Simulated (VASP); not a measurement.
# Al2N3 (P-3m1) in VASP: notebook

Runs on Al2N3. Level: PBE. Tasks: single point, relaxation of cell and atoms.

Program: VASP 6.6.1. These are calculated values, not measurements. Logs are shortened: lines on timing, memory, paths and dates and some standing lists are left out, and cuts for length are marked.

## (1) The cell of the first run

The structure is trigonal, space group P-3m1 (No. 164). The conventional cell has a = 3.255 Å, b = 3.255 Å, c = 14.666 Å, α = 90.00°, β = 90.00°, γ = 120.00°. Al (site symmetry 3m) has 5 N at 1.88 to 2.15 Å within 2.5 Å. Al (site symmetry 3m) has 4 N at 1.88 to 2.08 Å within 2.5 Å. Within 1.5 Å of N (site symmetry 3m) lie 1 N at 1.10 Å. N (site symmetry 3m) has 5 Al at 1.88 to 2.14 Å within 2.5 Å. Within 2.5 Å of N (site symmetry 3m) lie 4 Al at 1.88 to 2.15 Å.

## (2) Single point, PBE

File INCAR:

```
ALGO = Normal
EDIFF = 1E-6
ENCUT = 520
GGA = PE
ISIF = 2
ISMEAR = 0
LASPH = True
LCHARG = True
LELF = True
LREAL = False
LVHAR = True
LWAVE = False
NBANDS = 32
NELM = 80
PREC = Accurate
SIGMA = 0.2
```

File KPOINTS:

```
k-points
0
Gamma
  6 6 2
```

File POSCAR:

```
Al2N3
1.0
    3.2552579979      0.0000000000      0.0000000000
   -1.6276289990      2.8191361221      0.0000000000
    0.0000000000      0.0000000000     14.6656801409
Al N
4 6
Direct
    0.6666666667      0.3333333333      0.4262871410
    0.3333333333      0.6666666667      0.2858401238
    0.3333333333      0.6666666667      0.5737128590
    0.6666666667      0.3333333333      0.7141598762
    0.0000000000      0.0000000000      0.9624357419
    0.0000000000      0.0000000000      0.0375642581
    0.3333333333      0.6666666667      0.4276769443
    0.6666666667      0.3333333333      0.2793619502
    0.6666666667      0.3333333333      0.5723230557
    0.3333333333      0.6666666667      0.7206380498
```

Potentials or basis: VASP PAW PBE potentials, release 64 (Al, N).

Started as:

```
cat potpaw_PBE.64/Al/POTCAR potpaw_PBE.64/N/POTCAR > POTCAR
mpirun -np 1 vasp_std > vasp.out
```

OUTCAR:

```text
EDIFF = 1E-6
   ENCUT = 520
   GGA = PE
   ISIF = 2
   ISMEAR = 0
   LASPH = True
   LREAL = False
   NELM = 80
   PREC = Accurate

 ion  position               nearest neighbor table
   1  0.667  0.333  0.426-   7 1.88   7 1.88   7 1.88   9 2.14   8 2.15   2 2.79   2 2.79   2 2.79
                             3 2.86   3 2.86   3 2.86
   2  0.333  0.667  0.286-   8 1.88   8 1.88   8 1.88   7 2.08   1 2.79   1 2.79   1 2.79
   3  0.333  0.667  0.574-   9 1.88   9 1.88   9 1.88   7 2.14  10 2.15   4 2.79   4 2.79   4 2.79
                             1 2.86   1 2.86   1 2.86
   4  0.667  0.333  0.714-  10 1.88  10 1.88  10 1.88   9 2.08   3 2.79   3 2.79   3 2.79
   5  0.000  0.000  0.962-   6 1.10
   6  0.000  0.000  0.038-   5 1.10
   7  0.333  0.667  0.428-   1 1.88   1 1.88   1 1.88   2 2.08   3 2.14
   8  0.667  0.333  0.279-   2 1.88   2 1.88   2 1.88   1 2.15
   9  0.667  0.333  0.572-   3 1.88   3 1.88   3 1.88   4 2.08   1 2.14
  10  0.333  0.667  0.721-   4 1.88   4 1.88   4 1.88   3 2.15

  LATTYP: Found a hexagonal cell.
 ALAT       =     3.2552579979
 C/A-ratio  =     4.5052282032

  Lattice vectors:

 A1 = (   3.2552579979,   0.0000000000,   0.0000000000)
 A2 = (  -1.6276289990,   2.8191361221,   0.0000000000)
 A3 = (   0.0000000000,   0.0000000000,  14.6656801409)

Analysis of symmetry for initial positions (statically):
=====================================================================
 Subroutine PRICEL returns:
 Original cell was already a primitive cell.

 Routine SETGRP: Setting up the symmetry group for a
 hexagonal supercell.

 Subroutine GETGRP returns: Found 12 space group operations
 (whereof 12 operations were pure point group operations)
 out of a pool of 24 trial point group operations.

The static configuration has the point symmetry D_3d.

Analysis of symmetry for dynamics (positions and initial velocities):
=====================================================================
 Subroutine PRICEL returns:
 Original cell was already a primitive cell.

 Routine SETGRP: Setting up the symmetry group for a
 hexagonal supercell.

 Subroutine GETGRP returns: Found 12 space group operations
 (whereof 12 operations were pure point group operations)
 out of a pool of 24 trial point group operations.

The dynamic configuration has the point symmetry D_3d.

 Subroutine INISYM returns: Found 12 space group operations
 (whereof 12 operations are pure point group operations),
 and found     1 'primitive' translations

----------------------------------------------------------------------------------------

                                     Primitive cell

  volume of cell :     134.5872

  direct lattice vectors                    reciprocal lattice vectors
     3.255257998  0.000000000  0.000000000     0.307195313  0.177359297  0.000000000
    -1.627628999  2.819136122  0.000000000     0.000000000  0.354718593  0.000000000
     0.000000000  0.000000000 14.665680141     0.000000000  0.000000000  0.068186405

  length of vectors
     3.255257998  3.255257998 14.665680141     0.354718593  0.354718593  0.068186405

  position of ions in fractional coordinates (direct lattice)
     0.666666667  0.333333333  0.426287141
     0.333333333  0.666666667  0.285840124
     0.333333333  0.666666667  0.573712859
     0.666666667  0.333333333  0.714159876
     0.000000000  0.000000000  0.962435742
     0.000000000  0.000000000  0.037564258
     0.333333333  0.666666667  0.427676944
     0.666666667  0.333333333  0.279361950
     0.666666667  0.333333333  0.572323056
     0.333333333  0.666666667  0.720638050

  ion indices of the primitive-cell ions
   primitive index   ion index
                 1           1
                 2           2
                 3           3
                 4           4
                 5           5
                 6           6
                 7           7
                 8           8
                 9           9
                10          10

[... 50 lines left out ...]
   GGA     = PE    functional components
   LHFCALC =     F    Hartree Fock is set to
   AEXX    =    0.0000 exact exchange contribution
   IVDW    =     0    specifies the selected vdW correction
   LEPSILON=     F    determine dielectric tensor
   LRPA    =     F    only Hartree local field effects (RPA)
 non-spin polarized calculation
 Gauss-broadening in eV      SIGMA  =   0.20
  energy-cutoff  :      520.00
  volume of cell :      134.59
 maximum number of plane-waves:      3678
   NGX = 13   NGY = 13   NGZ = 55

 number of electron      42.0000006 magnetization

 Free energy of the ion-electron system (eV)
  ---------------------------------------------------
  ext. energy  EPLUGINS =         0.00000000
  ---------------------------------------------------
  free energy    TOTEN  =       -74.35296609 eV

  energy without entropy =      -74.35296609  energy(sigma->0) =      -74.35296609

 E-fermi :   4.2838     XC(G=0):  -9.1169

 val. band max:        3.3893317884   @ k =   0.1667  -0.0000   0.5000
 cond. band min:       5.2255432857   @ k =   0.5000  -0.0000   0.0000
 fundamental gap:      1.8362114973
 Fermi energy:         4.2838224416

 k-point     1 :       0.0000    0.0000    0.0000
  band No.  band energies     occupation
      1     -20.2937      2.00000
      2     -12.6120      2.00000
      3     -11.5977      2.00000
      4     -10.3026      2.00000
      5      -9.5772      2.00000
      6      -5.6324      2.00000
[... 24 lines left out ...]
     31      12.4737      0.00000
     32      12.4737      0.00000

 k-point     2 :       0.1667   -0.0000    0.0000
  band No.  band energies     occupation
      1     -20.2496      2.00000
      2     -12.2991      2.00000
      3     -11.3189      2.00000
      4     -10.0867      2.00000
      5      -9.4739      2.00000
      6      -5.5099      2.00000
[... 412 lines left out ...]
 k-point    14 :       0.3333    0.3333    0.5000
  band No.  band energies     occupation
      1     -20.0910      2.00000
      2     -10.3139      2.00000
      3     -10.3139      2.00000
      4      -9.3777      2.00000
      5      -9.3777      2.00000
      6      -5.0409      2.00000
[... 24 lines left out ...]
     31      12.4246      0.00000
     32      12.4246      0.00000

------------------------ aborting loop because EDIFF is reached ----------------------------------------

  FORCE on cell =-STRESS in cart. coord.  units (eV):
  Direction    XX          YY          ZZ          XY          YZ          ZX
  --------------------------------------------------------------------------------------
  -------------------------------------------------------------------------------------
  Total       -0.0638943     -0.0638943      1.9162059      0.0000000      0.0000000     -0.0000000
  in kB       -0.7606217     -0.7606217     22.8112501      0.0000000      0.0000000     -0.0000000
  external PRESSURE =       7.0966689 kB  Pullay stress =       0.0000000 kB

 VOLUME and BASIS-vectors are now :
 -----------------------------------------------------------------------------
  energy-cutoff  :      520.00
  volume of cell :      134.59
      direct lattice vectors                 reciprocal lattice vectors
     3.255257998  0.000000000  0.000000000     0.307195313  0.177359297  0.000000000
    -1.627628999  2.819136122  0.000000000     0.000000000  0.354718593  0.000000000
     0.000000000  0.000000000 14.665680141     0.000000000  0.000000000  0.068186405

 POSITION                                       TOTAL-FORCE (eV/Angst)
 -----------------------------------------------------------------------------------
      1.62763      0.93971      6.25179         0.000000     -0.000000      0.016002
     -0.00000      1.87942      4.19204        -0.000000      0.000000      0.026839
     -0.00000      1.87942      8.41389         0.000000      0.000000     -0.016002
      1.62763      0.93971     10.47364        -0.000000     -0.000000     -0.026839
      0.00000      0.00000     14.11477        -0.000000      0.000000     -1.769970
      0.00000      0.00000      0.55091         0.000000     -0.000000      1.769970
     -0.00000      1.87942      6.27217        -0.000000     -0.000000      0.001615
      1.62763      0.93971      4.09703        -0.000000     -0.000000      0.006716
      1.62763      0.93971      8.39351        -0.000000     -0.000000     -0.001615
     -0.00000      1.87942     10.56865         0.000000     -0.000000     -0.006716
 -----------------------------------------------------------------------------------
    total drift:                                0.000000      0.000000      0.000000

  FREE ENERGIE OF THE ION-ELECTRON SYSTEM (eV)
  ---------------------------------------------------
  free  energy   TOTEN  =       -74.3529660944 eV

  energy  without entropy=      -74.3529660944  energy(sigma->0) =      -74.35296609
```

Wall time 37 s (1 thread of Intel Xeon 6975P-C (Granite Rapids), shared host); peak memory 0.25 GiB.

Results:

* Free energy: -74.3530 eV
* Pressure: 0.7 GPa
* Largest force: 1.770 eV/Å
* Band gap on the k mesh: 1.84 eV (least direct gap 2.39 eV)

Forces in eV/Å, atoms in the order of the input:
```
Al   0.000  0.000  0.016
Al   0.000  0.000  0.027
Al   0.000  0.000 -0.016
Al   0.000  0.000 -0.027
N    0.000  0.000 -1.770
N    0.000  0.000  1.770
N    0.000  0.000  0.002
N    0.000  0.000  0.007
N    0.000  0.000 -0.002
N    0.000  0.000 -0.007
```

Levels at points of the mesh, in eV from the valence-band top:
```csv
k point,band 17,band 18,band 19,band 20,band 21,band 22,band 23,band 24,band 25,band 26
"(0.00, 0.00, 0.00)",-1.13,-1.13,-0.99,-0.99,-0.28,3.65,3.75,3.75,4.37,5.81
"(0.50, 0.00, 0.00)",-1.71,-1.56,-1.28,-1.19,-0.59,1.84,3.40,4.68,4.75,5.48
"(0.00, 0.00, 0.50)",-1.13,-1.13,-0.99,-0.99,-0.26,3.59,3.75,3.75,4.46,5.81
"(0.50, 0.00, 0.50)",-1.71,-1.56,-1.28,-1.19,-0.60,1.84,3.40,4.69,4.75,5.42
```

Caveat: the standard files for N, O and F lose accuracy on very short bonds; forces of over 1 eV/Å act on the atoms, so gaps and moduli don't describe the material at rest.

## (3) Relaxation of cell and atoms, PBE

This run uses another cell than the first one, of 11.80 Å³/atom.

File INCAR:

```
SYSTEM = Al2N3
PREC     = Accurate       ! precision mode
ENCUT    = 600            ! plane-wave cutoff, eV
EDIFF    = 1E-6           ! SCF threshold, eV
ISMEAR   = 0              ! smearing method
SIGMA    = 0.2            ! smearing width, eV
LREAL    = .FALSE.        ! projectors in reciprocal space
LASPH    = .TRUE.         ! aspherical terms in the spheres
NELM     = 60             ! most SCF steps
ALGO     = Normal         ! electronic algorithm
ISIF     = 3              ! what is computed and relaxed
LWAVE    = .FALSE.        ! write WAVECAR
LCHARG   = .FALSE.        ! write CHGCAR
GGA      = PE             ! functional
IBRION   = 2              ! ionic algorithm
NSW      = 36             ! ionic steps
EDIFFG   = -0.08          ! ionic threshold
```

File KPOINTS:

```
Automatic mesh
0
G
  6 6 2
  0 0 0
```

File POSCAR:

```
Al2N3
1.0
    3.1200000000      0.0000000000      0.0000000000
   -1.5600000000      2.7019992600      0.0000000000
    0.0000000000      0.0000000000     14.0000000000
Al N
4 6
Direct
    0.6666666700      0.3333333300      0.4250000000
    0.3333333300      0.6666666700      0.2750000000
    0.3333333300      0.6666666700      0.5750000000
    0.6666666700      0.3333333300      0.7250000000
    0.0000000000      0.0000000000      0.9610000000
    0.0000000000      0.0000000000      0.0390000000
    0.3333333300      0.6666666700      0.4250000000
    0.6666666700      0.3333333300      0.2750000000
    0.6666666700      0.3333333300      0.5750000000
    0.3333333300      0.6666666700      0.7250000000
```

Potentials or basis: VASP PAW PBE potentials, release 64 (Al, N).

Started as:

```
cat potpaw_PBE.64/Al/POTCAR potpaw_PBE.64/N/POTCAR > POTCAR
mpirun -np 1 vasp_std > vasp.out
```

Wall time 5.9 min (1 thread of Intel Xeon 6975P-C (Granite Rapids), shared host); peak memory 0.3 GiB.

It converged, with:

- Free energy: -74.3449 eV
- Relaxed volume: 13.02 Å³/atom
- Relaxed cell: a = 3.256 Å, b = 3.256 Å, c = 14.176 Å, α = 90.00°, β = 90.00°, γ = 120.00°
- Space group after relaxing (to 0.1 Å): P-3m1 (No. 164)
- Energy gained by relaxing: 80.9 meV/atom
- Ionic steps: 18
- Pressure after relaxing: -0.1 GPa
- Largest force after relaxing: 0.075 eV/Å
- Band gap on the k mesh: 1.76 eV (least direct gap 2.32 eV)

Forces in eV/Å, atoms in the order of the input:
```
Al   0.000  0.000  0.015
Al   0.000  0.000  0.001
Al   0.000  0.000 -0.015
Al   0.000  0.000 -0.001
N    0.000  0.000  0.019
N    0.000  0.000 -0.019
N    0.000  0.000 -0.012
N    0.000  0.000  0.075
N    0.000  0.000  0.012
N    0.000  0.000 -0.075
```

Stress tensor (GPa, compression positive):
```
-0.18  0.00  0.00
 0.00 -0.18  0.00
 0.00  0.00 -0.01
```

Step by step:
```
step  energy change (eV)  largest force (eV/Å)  pressure (GPa)  volume (Å³)
   1              0.0000                3.3601           18.59       118.02
   2              3.9727               14.8459          -18.35       142.95
   3             -0.2433                7.1243            6.41       122.39
   4             -0.2613                5.9860            8.11       121.64
   5             -0.6877                0.3730           -5.42       135.55
   6             -0.7741                1.9775           -2.24       131.26
   7             -0.6159                8.0757            5.19       128.35
   8             -0.7935                0.4070           -0.50       130.49
   9             -0.8002                0.3099           -0.12       130.07
  10             -0.8048                0.2389            0.60       129.32
  11             -0.8042                0.9628            1.08       129.37
  12             -0.8060                0.2904            0.81       129.34
  13             -0.8080                0.1110            0.49       129.57
  14             -0.8087                0.0885            0.17       129.81
  15             -0.8089                0.1109            0.17       129.91
  16             -0.8089                0.1325            0.16       129.92
  17             -0.8090                0.0946            0.10       129.98
  18             -0.8092                0.0752           -0.12       130.16
```

Final structure:
```cif
data_structure
_symmetry_space_group_name_H-M 'P 1'
_symmetry_Int_Tables_number 1
_cell_length_a 3.2561
_cell_length_b 3.2561
_cell_length_c 14.1764
_cell_angle_alpha 90.000
_cell_angle_beta 90.000
_cell_angle_gamma 120.000
_cell_volume 130.16
loop_
_atom_site_label
_atom_site_type_symbol
_atom_site_fract_x
_atom_site_fract_y
_atom_site_fract_z
_atom_site_occupancy
Al1 Al 0.66667 0.33333 0.42368 1
Al2 Al 0.33333 0.66667 0.27848 1
Al3 Al 0.33333 0.66667 0.57632 1
Al4 Al 0.66667 0.33333 0.72152 1
N1 N 0.00000 0.00000 0.96075 1
N2 N 0.00000 0.00000 0.03925 1
N3 N 0.33333 0.66667 0.42520 1
N4 N 0.66667 0.33333 0.27144 1
N5 N 0.66667 0.33333 0.57480 1
N6 N 0.33333 0.66667 0.72856 1
```

Levels at points of the mesh, in eV from the valence-band top:
```csv
k point,band 18,band 19,band 20,band 21,band 22,band 23,band 24,band 25
"(0.00, 0.00, 0.00)",-1.13,-1.00,-1.00,-0.27,3.65,3.65,3.73,4.48
"(0.50, 0.00, 0.00)",-1.57,-1.29,-1.20,-0.59,1.76,3.31,4.67,4.75
"(0.00, 0.00, 0.50)",-1.13,-1.00,-1.00,-0.23,3.65,3.65,3.65,4.58
"(0.50, 0.00, 0.50)",-1.57,-1.28,-1.20,-0.61,1.77,3.31,4.68,4.77
```

Caveat: the standard files for N, O and F lose accuracy on very short bonds; the relaxation stopped at a loose force limit of 0.08 eV/Å, so its end isn't a converged minimum. A k mesh can miss the band edges.

## (4) Single point, PBE

This run uses another cell than the first one, of 14.43 Å³/atom.

File INCAR:

```
SYSTEM = Al2N3
PREC     = Accurate       ! precision mode
ENCUT    = 520            ! plane-wave cutoff, eV
EDIFF    = 1E-6           ! SCF threshold, eV
ISMEAR   = 0              ! smearing method
SIGMA    = 0.02           ! smearing width, eV
LREAL    = .False.        ! projectors in reciprocal space
LASPH    = .True.         ! aspherical terms in the spheres
NELM     = 100            ! most SCF steps
ALGO     = Normal         ! electronic algorithm
ISIF     = 2              ! what is computed and relaxed
LWAVE    = .False.        ! write WAVECAR
LCHARG   = .True.         ! write CHGCAR
GGA      = PE             ! functional
LELF     = .True.         ! ELF
LVHAR    = .True.       
NBANDS   = 32             ! bands
```

File KPOINTS:

```
Automatic mesh
0
Gamma
  12 12 2
  0 0 0
```

File POSCAR:

```
Al2N3
1.0
    3.2575853560      0.0000000000      0.0000000000
   -1.6287926780      2.8211516733      0.0000000000
    0.0000000000      0.0000000000     15.6989944885
Al N
4 6
Direct
    0.6666666667      0.3333333333      0.4313579985
    0.3333333333      0.6666666667      0.3002977925
    0.3333333333      0.6666666667      0.5686420015
    0.6666666667      0.3333333333      0.6997022075
    0.0000000000      0.0000000000      0.9649100697
    0.0000000000      0.0000000000      0.0350899303
    0.3333333333      0.6666666667      0.4326144177
    0.6666666667      0.3333333333      0.2942655959
    0.6666666667      0.3333333333      0.5673855823
    0.3333333333      0.6666666667      0.7057344041
```

Started as:

```
cat potpaw_PBE.64/Al/POTCAR potpaw_PBE.64/N/POTCAR > POTCAR
mpirun -np 1 vasp_std > vasp.out
```

Run time: 1.7 min. Hardware: 1 thread of Intel Xeon 6975P-C (Granite Rapids), shared host; peak memory 0.32 GiB.

Results (log left out):

* Free energy: -74.3649 eV
* Pressure: 0.5 GPa
* Largest force: 1.761 eV/Å
* Band gap on the k mesh: 1.86 eV (least direct gap 2.37 eV)

Forces on the atoms (eV/Å):
```
Al   0.000  0.000  0.003
Al   0.000  0.000  0.005
Al   0.000  0.000 -0.003
Al   0.000  0.000 -0.005
N    0.000  0.000 -1.761
N    0.000  0.000  1.761
N    0.000  0.000  0.000
N    0.000  0.000 -0.006
N    0.000  0.000  0.000
N    0.000  0.000  0.006
```

Stress tensor (GPa, compression positive):
```
-0.25  0.00  0.00
 0.00 -0.25  0.00
 0.00  0.00  2.04
```

Levels at points of the mesh, in eV from the valence-band top:
| k point | band 19 | band 20 | band 21 | band 22 | band 23 | band 24 |
| --- | --- | --- | --- | --- | --- | --- |
| (0.00, 0.00, 0.00) | -0.99 | -0.99 | -0.30 | 3.53 | 3.74 | 3.74 |
| (0.50, 0.00, 0.00) | -1.28 | -1.18 | -0.59 | 1.86 | 3.40 | 4.69 |
| (0.00, 0.00, 0.50) | -0.99 | -0.99 | -0.29 | 3.48 | 3.74 | 3.74 |
| (0.50, 0.00, 0.50) | -1.28 | -1.18 | -0.59 | 1.86 | 3.40 | 4.70 |

Caveat: the standard files for N, O and F lose accuracy on very short bonds; forces of over 1 eV/Å act on the atoms, so gaps and moduli don't describe the material at rest.

## (5) Summary

```csv
task,cell,k mesh,cutoff (eV),smearing,gap on the mesh (eV),pressure (GPa),largest force (eV/Å)
single point,"a = 3.255, b = 3.255, c = 14.666 Å, angles 90.0, 90.0, 120.0°, 10 atoms, atomic positions A",6 × 6 × 2,520,gaussian 0.2 eV,1.84,0.7,1.77
relaxation of cell and atoms,"relaxed from a = 3.120, b = 3.120, c = 14.000 Å, angles 90.0, 90.0, 120.0°, 10 atoms, atomic positions B",6 × 6 × 2,600,gaussian 0.2 eV,1.76,-0.1,0.08
single point,"a = 3.258, b = 3.258, c = 15.699 Å, angles 90.0, 90.0, 120.0°, 10 atoms, atomic positions C",12 × 12 × 2,520,gaussian 0.02 eV,1.86,0.5,1.76
```

Alike in all rows: level PBE; potentials or basis VASP PAW PBE potentials, release 64 (Al, N); no spin polarisation.

Caveats: the standard files for N, O and F lose accuracy on very short bonds; forces of over 1 eV/Å act on the atoms, so gaps and moduli don't describe the material at rest (at least some runs); the relaxation stopped at a loose force limit of 0.08 eV/Å, so its end isn't a converged minimum (at least some runs).

Total energies depend on the potentials used, so only differences within one code and one set of settings carry meaning.
